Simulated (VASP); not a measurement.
# MnO (rock salt type) (Fm-3m) in VASP: a series of runs, part 2 of 2

VASP 6.6.1.

**3. Single point, PBE**

This run uses another cell than the first one, of 8.99 Å³/atom.

File INCAR:

```
SYSTEM = MnO
ALGO = Normal
EDIFF = 1E-6
ENCUT = 520
GGA = PE
ISIF = 2
ISMEAR = -1
LASPH = .TRUE.
LCHARG = .FALSE.
LREAL = .FALSE.
LWAVE = .FALSE.
NBANDS = 16
NELM = 60
PREC = Accurate
SIGMA = 0.06122561905347299
```

File KPOINTS:

```
k-points
0
G
  23 23 23
  0 0 0
```

File POSCAR:

```
MnO
1.0
    0.0000000000      2.0794789095      2.0794789095
    2.0794789095      0.0000000000      2.0794789095
    2.0794789095      2.0794789095      0.0000000000
Mn O
1 1
Direct
    0.0000000000      0.0000000000      0.0000000000
    0.5000000000      0.5000000000      0.5000000000
```

Potentials or basis: VASP PAW PBE potentials, release 64 (Mn_pv, O).

Command:

```
$ cat potpaw_PBE.64/Mn_pv/POTCAR potpaw_PBE.64/O/POTCAR > POTCAR
$ mpirun -np 1 vasp_std > vasp.out
```

OUTCAR:

```text
SYSTEM = MnO
   EDIFF = 1E-6
   ENCUT = 520
   GGA = PE
   ISIF = 2
   ISMEAR = -1
   LASPH = .TRUE.
   LREAL = .FALSE.
   NELM = 60
   PREC = Accurate

 ion  position               nearest neighbor table
   1  0.000  0.000  0.000-   2 2.08   2 2.08   2 2.08   2 2.08   2 2.08   2 2.08
   2  0.500  0.500  0.500-   1 2.08   1 2.08   1 2.08   1 2.08   1 2.08   1 2.08

  LATTYP: Found a face centered cubic cell.
 ALAT       =     4.1589578190

  Lattice vectors:

 A1 = (   0.0000000000,   2.0794789095,   2.0794789095)
 A2 = (   2.0794789095,   0.0000000000,   2.0794789095)
 A3 = (   2.0794789095,   2.0794789095,   0.0000000000)

Analysis of symmetry for initial positions (statically):
=====================================================================
 Subroutine PRICEL returns:
 Original cell was already a primitive cell.

 Routine SETGRP: Setting up the symmetry group for a
 face centered cubic supercell.

 Subroutine GETGRP returns: Found 48 space group operations
 (whereof 48 operations were pure point group operations)
 out of a pool of 48 trial point group operations.

The static configuration has the point symmetry O_h .

Analysis of symmetry for dynamics (positions and initial velocities):
=====================================================================
 Subroutine PRICEL returns:
 Original cell was already a primitive cell.

 Routine SETGRP: Setting up the symmetry group for a
 face centered cubic supercell.

 Subroutine GETGRP returns: Found 48 space group operations
 (whereof 48 operations were pure point group operations)
 out of a pool of 48 trial point group operations.

The dynamic configuration has the point symmetry O_h .

 Subroutine INISYM returns: Found 48 space group operations
 (whereof 48 operations are pure point group operations),
 and found     1 'primitive' translations

----------------------------------------------------------------------------------------

[... 111 lines left out ...]
     AMIX     =   0.40;   BMIX     =  1.00
     AMIX_MAG =   1.60;   BMIX_MAG =  1.00
  volume/ion in A,a.u.               =       8.99        60.68
  Fermi-wavevector in a.u.,A,eV,Ry     =   1.667355  3.150845 37.825203  2.780074
  Thomas-Fermi vector in A             =   2.753392
   LORBIT       =      0    0 simple, 1 ext, 2 COOP (PROOUT), +10 PAW based schemes
   GGA     = PE    functional components
   LHFCALC =     F    Hartree Fock is set to
   AEXX    =    0.0000 exact exchange contribution
   IVDW    =     0    specifies the selected vdW correction
   LEPSILON=     F    determine dielectric tensor
   LRPA    =     F    only Hartree local field effects (RPA)
 non-spin polarized calculation
  energy-cutoff  :      520.00
  volume of cell :       17.98
 maximum number of plane-waves:       531
 NGX is ok and might be reduce to    24
   NGX = 11   NGY = 11   NGZ = 11

 number of electron      19.0000013 magnetization

 Free energy of the ion-electron system (eV)
  ---------------------------------------------------
  ext. energy  EPLUGINS =         0.00000000
  ---------------------------------------------------
  free energy    TOTEN  =       -14.86323324 eV

  energy without entropy =      -14.79413133  energy(sigma->0) =      -14.82868229

 E-fermi :   9.7288     XC(G=0): -13.1753

 val. band max:        9.7286969430   @ k =   0.4348   0.2609   0.0000
 cond. band min:       9.7292255742   @ k =  -0.4783   0.4348   0.0435
 fundamental gap:      0.0005286312
 Fermi energy:         9.7288385445

 k-point     1 :       0.0000    0.0000    0.0000
  band No.  band energies     occupation
      1     -38.5103      2.00000
      2     -38.5103      2.00000
      3     -38.5103      2.00000
      4     -12.1720      2.00000
      5       5.1178      2.00000
      6       5.1178      2.00000
[... 433 lines left out ...]
      3     -38.5290      2.00000
      4     -10.7676      2.00000
      5       0.3125      2.00000
      6       2.8676      2.00000
[... 8 lines left out ...]
     15      23.8950      0.00000
     16      24.1209      0.00000

 [... further k-points ...]

------------------------ aborting loop because EDIFF is reached ----------------------------------------

  FORCE on cell =-STRESS in cart. coord.  units (eV):
  Direction    XX          YY          ZZ          XY          YZ          ZX
  --------------------------------------------------------------------------------------
  -------------------------------------------------------------------------------------
  Total       -0.9012152     -0.9012152     -0.9012152      0.0000000     -0.0000000      0.0000000
  in kB      -80.2870582    -80.2870582    -80.2870582      0.0000000     -0.0000000      0.0000000
  external PRESSURE =     -80.2870582 kB  Pullay stress =       0.0000000 kB

 VOLUME and BASIS-vectors are now :
 -----------------------------------------------------------------------------
  energy-cutoff  :      520.00
  volume of cell :       17.98
      direct lattice vectors                 reciprocal lattice vectors
     0.000000000  2.079478910  2.079478910    -0.240444853  0.240444853  0.240444853
     2.079478910  0.000000000  2.079478910     0.240444853 -0.240444853  0.240444853
     2.079478910  2.079478910  0.000000000     0.240444853  0.240444853 -0.240444853

 POSITION                                       TOTAL-FORCE (eV/Angst)
 -----------------------------------------------------------------------------------
      0.00000      0.00000      0.00000         0.000000     -0.000000     -0.000000
      2.07948      2.07948      2.07948         0.000000      0.000000      0.000000
 -----------------------------------------------------------------------------------
    total drift:                                0.000000     -0.000000     -0.000000

  FREE ENERGIE OF THE ION-ELECTRON SYSTEM (eV)
  ---------------------------------------------------
  free  energy   TOTEN  =       -14.8632332444 eV

  energy  without entropy=      -14.7941313346  energy(sigma->0) =      -14.82868229
```

OSZICAR:

```text
N       E                     dE             d eps       ncg     rms          rms(c)
DAV:   1     0.151374247755E+03    0.15137E+03   -0.10990E+04 11760   0.146E+03
DAV:   2    -0.115968379496E+02   -0.16297E+03   -0.15585E+03 12968   0.378E+02
DAV:   3    -0.173580854581E+02   -0.57612E+01   -0.57174E+01 12464   0.778E+01
DAV:   4    -0.173984410433E+02   -0.40356E-01   -0.40352E-01 13272   0.674E+00
DAV:   5    -0.173989369674E+02   -0.49592E-03   -0.49592E-03 12592   0.730E-01    0.160E+01
DAV:   6    -0.161663484180E+02    0.12326E+01   -0.16279E+01 13928   0.544E+01    0.131E+01
DAV:   7    -0.148887200498E+02    0.12776E+01   -0.53448E+00 12720   0.341E+01    0.598E+00
DAV:   8    -0.148757604534E+02    0.12960E-01   -0.37739E-01 12112   0.787E+00    0.121E+00
DAV:   9    -0.148644969210E+02    0.11264E-01   -0.45091E-02 12048   0.306E+00    0.310E-01
DAV:  10    -0.148633426252E+02    0.11543E-02   -0.38522E-03 15016   0.764E-01    0.129E-01
DAV:  11    -0.148632559657E+02    0.86659E-04   -0.64970E-04 11904   0.299E-01    0.385E-02
DAV:  12    -0.148632356030E+02    0.20363E-04   -0.70696E-05 11768   0.116E-01    0.148E-02
DAV:  13    -0.148632333540E+02    0.22490E-05   -0.10499E-05 12240   0.400E-02    0.454E-03
DAV:  14    -0.148632332444E+02    0.10963E-06   -0.23212E-07  6032   0.498E-03
   1 F= -.14863233E+02 E0= -.14828682E+02  d E =-.691019E-01
```

stdout:

```text
POSCAR found type information on POSCAR MnO
 POSCAR found :  2 types and       2 ions
 scaLAPACK will be used
 LDA part: xc-table for (Slater+PW92), standard interpolation
 POSCAR, INCAR and KPOINTS ok, starting setup
 FFT: planning ... GRIDC
 FFT: planning ... GRID_SOFT
 FFT: planning ... GRID
 WAVECAR not read
 entering main loop
```

Run time: 2.8 min. Hardware: 1 thread of Intel Xeon 8259CL, shared host; peak memory 0.23 GiB.

Results:

```yaml
Free_energy: -14.8632 eV
Pressure: -8.0 GPa
Band_gap_on_the_k_mesh: zero (an odd number of electrons rules out a gap without spin polarisation)
```

Levels at points of the mesh, in eV from the Fermi level:
| k point | band 6 | band 7 | band 8 | band 9 | band 10 | band 11 | band 12 | band 13 | band 14 | band 15 |
| --- | --- | --- | --- | --- | --- | --- | --- | --- | --- | --- |
| (0.00, 0.00, 0.00) | -4.61 | -4.61 | -1.62 | -1.62 | -1.62 | -0.87 | -0.87 | 1.39 | 15.40 | 19.15 |

Caveat: the cell stands under tension; an odd number of electrons without spin polarisation forces a metal; a magnetic or distorted state may lie lower; the run has no spin polarisation; semilocal functionals often make such compounds metallic where correlation or magnetic order opens a gap, which also shifts bond lengths.
